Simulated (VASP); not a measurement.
# SrTiO3 (P4/mmm) in VASP: single point with LDA

Aim: the single point of SrTiO3 with LDA.

Everything below comes from runs of VASP 6.6.1. Logs are shortened: lines on timing, memory, paths and dates and some standing lists are left out, and cuts for length are marked.

## (1) The cell of the first run

Symmetry: P4/mmm, No. 123, tetragonal system. The conventional cell has a = 3.975 Å, b = 3.975 Å, c = 3.714 Å, α = 90.00°, β = 90.00°, γ = 90.00°. Sr (site symmetry 4/mmm) has 12 O at 2.72 to 2.81 Å and 8 Ti at 3.37 Å and 2 Sr at 3.71 Å within 3.8 Å. Ti (site symmetry 4/mmm) has 6 O at 1.86 to 1.99 Å within 2.5 Å. O (site symmetry mmm) has 2 Ti at 1.99 Å within 2.6 Å. O (site symmetry 4/mmm) has 2 Ti at 1.86 Å within 2.5 Å.

## (2) Single point, LDA

File INCAR:

```
PREC = Accurate
ENCUT = 600
EDIFF = 1E-6
ISMEAR = 0
SIGMA = 0.1
LREAL = F
LASPH = T
NELM = 120
ALGO = Normal
ISIF = 2
LWAVE = F
LCHARG = F
NBANDS = 28
GGA_COMPAT = F
```

File KPOINTS:

```
regular mesh
0
Gamma
  9 9 9
```

File POSCAR:

```
SrTiO3
1.0
    3.9749643228      0.0000000000      0.0000000000
    0.0000000000      3.9749643228      0.0000000000
    0.0000000000      0.0000000000      3.7137407616
Sr Ti O
1 1 3
Direct
    0.0000000000      0.0000000000      0.0000000000
    0.5000000000      0.5000000000      0.5000000000
    0.0000000000      0.5000000000      0.5000000000
    0.5000000000      0.0000000000      0.5000000000
    0.5000000000      0.5000000000      0.0000000000
```

Potentials or basis: VASP PAW LDA potentials, release 64 (Sr_sv, Ti_sv, O).

Launch:

```console
cat potpaw_LDA.64/Sr_sv/POTCAR potpaw_LDA.64/Ti_sv/POTCAR potpaw_LDA.64/O/POTCAR > POTCAR
mpirun -np 1 vasp_std > vasp.out
```

OUTCAR:

```text
PREC = Accurate
   ENCUT = 600
   EDIFF = 1E-6
   ISMEAR = 0
   LREAL = F
   LASPH = T
   NELM = 120
   ISIF = 2

 ion  position               nearest neighbor table
   1  0.000  0.000  0.000-   3 2.72   4 2.72   3 2.72   4 2.72   3 2.72   3 2.72   4 2.72   4 2.72
                             5 2.81   5 2.81   5 2.81   5 2.81   2 3.37   2 3.37   2 3.37   2 3.37
   2  0.500  0.500  0.500-   5 1.86   5 1.86   3 1.99   4 1.99   4 1.99   3 1.99   1 3.37   1 3.37
                             1 3.37   1 3.37   1 3.37   1 3.37   1 3.37   1 3.37
   3  0.000  0.500  0.500-   2 1.99   2 1.99   1 2.72   1 2.72   1 2.72   1 2.72
   4  0.500  0.000  0.500-   2 1.99   2 1.99   1 2.72   1 2.72   1 2.72   1 2.72
   5  0.500  0.500  0.000-   2 1.86   2 1.86   1 2.81   1 2.81   1 2.81   1 2.81

  LATTYP: Found a simple tetragonal cell.
 ALAT       =     3.9749643228
 C/A-ratio  =     0.9342827910

  Lattice vectors:

 A1 = (   3.9749643228,   0.0000000000,   0.0000000000)
 A2 = (   0.0000000000,   3.9749643228,   0.0000000000)
 A3 = (   0.0000000000,   0.0000000000,   3.7137407616)

Analysis of symmetry for initial positions (statically):
=====================================================================
 Subroutine PRICEL returns:
 Original cell was already a primitive cell.

 Routine SETGRP: Setting up the symmetry group for a
 simple tetragonal supercell.

 Subroutine GETGRP returns: Found 16 space group operations
 (whereof 16 operations were pure point group operations)
 out of a pool of 16 trial point group operations.

The static configuration has the point symmetry D_4h.

Analysis of symmetry for dynamics (positions and initial velocities):
=====================================================================
 Subroutine PRICEL returns:
 Original cell was already a primitive cell.

 Routine SETGRP: Setting up the symmetry group for a
 simple tetragonal supercell.

 Subroutine GETGRP returns: Found 16 space group operations
 (whereof 16 operations were pure point group operations)
 out of a pool of 16 trial point group operations.

The dynamic configuration has the point symmetry D_4h.

 Subroutine INISYM returns: Found 16 space group operations
 (whereof 16 operations are pure point group operations),
 and found     1 'primitive' translations

----------------------------------------------------------------------------------------

                                     Primitive cell

  volume of cell :      58.6784

  direct lattice vectors                    reciprocal lattice vectors
     3.974964323  0.000000000  0.000000000     0.251574585  0.000000000  0.000000000
     0.000000000  3.974964323  0.000000000     0.000000000  0.251574585  0.000000000
     0.000000000  0.000000000  3.713740762     0.000000000  0.000000000  0.269270276

  length of vectors
     3.974964323  3.974964323  3.713740762     0.251574585  0.251574585  0.269270276

  position of ions in fractional coordinates (direct lattice)
     0.000000000  0.000000000  0.000000000
     0.500000000  0.500000000  0.500000000
     0.000000000  0.500000000  0.500000000
     0.500000000  0.000000000  0.500000000
     0.500000000  0.500000000  0.000000000

  ion indices of the primitive-cell ions
   primitive index   ion index
                 1           1
                 2           2
                 3           3
                 4           4
                 5           5

----------------------------------------------------------------------------------------

 KPOINTS: regular mesh

Automatic generation of k-mesh.
 Grid dimensions read from file:
 generate k-points for:    9    9    9

 Generating k-lattice:

  Cartesian coordinates                     Fractional coordinates (reciprocal lattice)
     0.027952732  0.000000000  0.000000000     0.111111111  0.000000000  0.000000000
     0.000000000  0.027952732  0.000000000     0.000000000  0.111111111  0.000000000
     0.000000000  0.000000000  0.029918920     0.000000000  0.000000000  0.111111111

  Length of vectors
     0.027952732  0.027952732  0.029918920

  Shift w.r.t. Gamma in fractional coordinates (k-lattice)
     0.000000000  0.000000000  0.000000000

 Subroutine IBZKPT returns following result:
 ===========================================

 Found     75 irreducible k-points:

 Following reciprocal coordinates:
            Coordinates               Weight
  0.000000  0.000000  0.000000      1.000000
  0.111111  0.000000  0.000000      4.000000
  0.222222  0.000000  0.000000      4.000000
  0.333333  0.000000  0.000000      4.000000
  0.444444  0.000000  0.000000      4.000000
  0.111111  0.111111  0.000000      4.000000
[... 16 lines left out ...]
  0.333333  0.111111  0.111111     16.000000
  0.444444  0.111111  0.111111     16.000000
 [... further k-points ...]
   k-points           NKPTS =     75   k-points in BZ     NKDIM =     75   number of bands    NBANDS=     28
   number of dos      NEDOS =    301   number of ions     NIONS =      5
   total plane-waves  NPLWV =  30720
   dimension x,y,z NGX =    32 NGY =   32 NGZ =   30
   dimension x,y,z NGXF=    64 NGYF=   64 NGZF=   60
   ions per type =               1   1   3
   NGX,Y,Z   is equivalent  to a cutoff of  13.38, 13.38, 13.43 a.u.
   NGXF,Y,Z  is equivalent  to a cutoff of  26.77, 26.77, 26.86 a.u.
 SYSTEM =  unknown system
   PREC   = accura    normal or accurate (medium, high low for compatibility)
   ISTART =      0    job   : 0-new  1-cont  2-samecut
   ICHARG =      2    charge: 1-file 2-atom 10-const
   ISPIN  =      1    spin polarized calculation?
   LNONCOLLINEAR =      F non collinear calculations
   LSORBIT =      F    spin-orbit coupling
   LASPH  =      T    aspherical Exc in radial PAW
   ENCUT  =  600.0 eV  44.10 Ry    6.64 a.u.   7.94  7.94  7.42*2*pi/ulx,y,z
   NELM   =    120;   NELMIN=  2; NELMDL= -5     # of ELM steps
   EDIFF  = 0.1E-05   stopping-criterion for ELM
   LREAL  =      F    real-space projection
   EDIFFG = 0.1E-04   stopping-criterion for IOM
   NSW    =      0    number of steps for IOM
   IBRION =     -1    ionic relax: 0-MD 1-quasi-New 2-CG
   NFREE  =      0    steps in history (QN), initial steepest desc. (CG)
   ISIF   =      2    stress and relaxation
   ISYM   =      2    0-nonsym 1-usesym 2-fastsym
   POTIM  = 0.5000    time-step for ionic-motion
   TEBEG  =    0.0;   TEEND  =   0.0 temperature during run
   PSTRESS=    0.0 pullay stress
   NELECT =      40.0000    total number of electrons
   NUPDOWN=      -1.0000    fix difference up-down
   EMIN   =  10.00;   EMAX   =-10.00  energy-range for DOS
   EFERMI =   0.00;   METHOD = LEGACY
   ISMEAR =     0;   SIGMA  =   0.10  broadening in eV -4-tet -1-fermi 0-gaus
   EFERMI_NEDOS =   21; number of points for ismear=-14 and -15
   IALGO  =     38    algorithm
   IMIX   =      4    mixing-type and parameters
     AMIX     =   0.40;   BMIX     =  1.00
     AMIX_MAG =   1.60;   BMIX_MAG =  1.00
  volume/ion in A,a.u.               =      11.74        79.20
  Fermi-wavevector in a.u.,A,eV,Ry     =   1.440795  2.722707 28.244195  2.075890
  Thomas-Fermi vector in A             =   2.559499
   LORBIT       =      0    0 simple, 1 ext, 2 COOP (PROOUT), +10 PAW based schemes
   GGA     = CA    functional components
   LHFCALC =     F    Hartree Fock is set to
   AEXX    =    0.0000 exact exchange contribution
   IVDW    =     0    specifies the selected vdW correction
   LEPSILON=     F    determine dielectric tensor
   LRPA    =     F    only Hartree local field effects (RPA)
 non-spin polarized calculation
 Gauss-broadening in eV      SIGMA  =   0.10
  energy-cutoff  :      600.00
  volume of cell :       58.68
 maximum number of plane-waves:      1991
 NGX is ok and might be reduce to    32

 number of electron      39.9999980 magnetization

 Free energy of the ion-electron system (eV)
  ---------------------------------------------------
  ext. energy  EPLUGINS =         0.00000000
  ---------------------------------------------------
  free energy    TOTEN  =       -44.02087319 eV

  energy without entropy =      -44.02087319  energy(sigma->0) =      -44.02087319

 E-fermi :   4.3995     XC(G=0): -11.8699

 val. band max:        3.9606891208   @ k =   0.4444   0.4444   0.4444
 cond. band min:       5.6968276695   @ k =   0.0000   0.0000   0.0000
 fundamental gap:      1.7361385487
 Fermi energy:         4.3995415801

 k-point     1 :       0.0000    0.0000    0.0000
  band No.  band energies     occupation
      1     -51.6529      2.00000
      2     -28.4501      2.00000
      3     -28.3885      2.00000
      4     -28.2912      2.00000
      5     -28.2912      2.00000
      6     -13.2811      2.00000
[... 20 lines left out ...]
     27       9.5649      0.00000
     28      10.2458      0.00000

 k-point     2 :       0.1111    0.0000    0.0000
  band No.  band energies     occupation
      1     -51.6528      2.00000
      2     -28.4594      2.00000
      3     -28.3882      2.00000
      4     -28.2909      2.00000
      5     -28.2862      2.00000
      6     -13.3035      2.00000
[... 20 lines left out ...]
     27       9.7571      0.00000
     28      10.4962      0.00000

 k-point     3 :       0.2222    0.0000    0.0000
  band No.  band energies     occupation
      1     -51.6524      2.00000
      2     -28.4818      2.00000
      3     -28.3875      2.00000
      4     -28.2902      2.00000
      5     -28.2747      2.00000
      6     -13.3790      2.00000
[... 20 lines left out ...]
     27      10.2552      0.00000
     28      11.2408      0.00000

 k-point     4 :       0.3333    0.0000    0.0000
  band No.  band energies     occupation
      1     -51.6520      2.00000
      2     -28.5056      2.00000
      3     -28.3866      2.00000
      4     -28.2893      2.00000
      5     -28.2632      2.00000
      6     -13.4842      2.00000
[... 578 lines left out ...]
     27      10.6399      0.00000
     28      11.4040      0.00000

 k-point    23 :       0.3333    0.1111    0.1111
  band No.  band energies     occupation
      1     -51.6514      2.00000
      2     -28.4938      2.00000
      3     -28.4001      2.00000
      4     -28.2988      2.00000
      5     -28.2669      2.00000
      6     -13.3448      2.00000
[... 20 lines left out ...]
     27      11.2010      0.00000
     28      12.1334      0.00000

 k-point    24 :       0.4444    0.1111    0.1111
  band No.  band energies     occupation
      1     -51.6512      2.00000
      2     -28.5028      2.00000
      3     -28.4017      2.00000
      4     -28.2956      2.00000
      5     -28.2667      2.00000
      6     -13.4012      2.00000
[... 20 lines left out ...]
     27      11.5810      0.00000
     28      12.5098      0.00000

 [... further k-points ...]
[... 5 lines left out ...]
  --------------------------------------------------------------------------------------
  -------------------------------------------------------------------------------------
  Total       -3.2469027     -3.2469027      3.7526992      0.0000000     -0.0000000      0.0000000
  in kB      -88.6547066    -88.6547066    102.4651736      0.0000000     -0.0000000      0.0000000
  external PRESSURE =     -24.9480799 kB  Pullay stress =       0.0000000 kB

 VOLUME and BASIS-vectors are now :
 -----------------------------------------------------------------------------
  energy-cutoff  :      600.00
  volume of cell :       58.68
      direct lattice vectors                 reciprocal lattice vectors
     3.974964323  0.000000000  0.000000000     0.251574585  0.000000000  0.000000000
     0.000000000  3.974964323  0.000000000     0.000000000  0.251574585  0.000000000
     0.000000000  0.000000000  3.713740762     0.000000000  0.000000000  0.269270276

 POSITION                                       TOTAL-FORCE (eV/Angst)
 -----------------------------------------------------------------------------------
      0.00000      0.00000      0.00000         0.000000      0.000000      0.000000
      1.98748      1.98748      1.85687         0.000000      0.000000      0.000000
      0.00000      1.98748      1.85687         0.000000      0.000000      0.000000
      1.98748      0.00000      1.85687         0.000000      0.000000      0.000000
      1.98748      1.98748      0.00000         0.000000      0.000000      0.000000
 -----------------------------------------------------------------------------------
    total drift:                                0.000000     -0.000000     -0.000000

  FREE ENERGIE OF THE ION-ELECTRON SYSTEM (eV)
  ---------------------------------------------------
  free  energy   TOTEN  =       -44.0208731905 eV

  energy  without entropy=      -44.0208731905  energy(sigma->0) =      -44.02087319
```

Run time: 99 s. Hardware: 1 thread of Intel Xeon (Emerald Rapids), shared host; peak memory 0.27 GiB.

Results:

```yaml
Free_energy: -44.0209 eV
Pressure: -2.5 GPa
Band_gap_on_the_k_mesh: 1.74 eV (least direct gap 1.98 eV)
```

Caveat: the stress differs along the axes, from -9 to 10 GPa. A k mesh can miss the band edges.
